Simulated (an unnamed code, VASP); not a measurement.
**LiH in VASP and in the unnamed code**

```
Li H
1.0
     1.40330    0.81020    9.52011
    -1.40330    0.81020    9.52011
     0.00000   -1.62039    9.52011
Li H
4 4
Direct
  0.00000 0.00000 0.00000
  0.50000 0.50000 0.50000
  0.91425 0.91425 0.91425
  0.08575 0.08575 0.08575
  0.79284 0.79284 0.79284
  0.20716 0.20716 0.20716
  0.62383 0.62383 0.62383
  0.37617 0.37617 0.37617
```

Alike in both runs: task single point; functional PBE; k mesh 6 × 6 × 6; occupations gaussian, width 0.1 eV; no spin polarisation.

```csv
,VASP,unnamed code
version,VASP 6.6.1,unnamed code
potentials or method,"VASP PAW PBE potentials, release 64 (Li_sv, H)","scalar-relativistic, plane waves, PAW"
plane-wave cutoff (eV),520,420
valence electrons in the cell,16,16
```

VASP gave:

```
gap on the k mesh at the Fermi level (eV) : 3.62
least direct gap on the mesh (eV)         : 3.70
```

Problem. What did the unnamed code give for the same quantities?

Solution. gap on the k mesh at the Fermi level (eV): 3.62; least direct gap on the mesh (eV): 3.71.

The k mesh is coarse, so the values compare programs but aren't converged. Noted on VASP's run: the cutoff is under 1.25 times that of the potentials, so the pressure is a little rough.

Cost of the runs:

- unnamed code: 0.46 s of wall time on 4 threads of an Arm Neoverse V2, started by `dft run input.yaml --threads 4 --pin off --max-ram 8192MiB --backend cpu --events-out ev --progress --plain --runs-dir out`.

Each run was timed once on a shared host, so it is rough. A run may also have computed things that aren't shown. The unnamed code was a development build. These times show the scale of the cost.
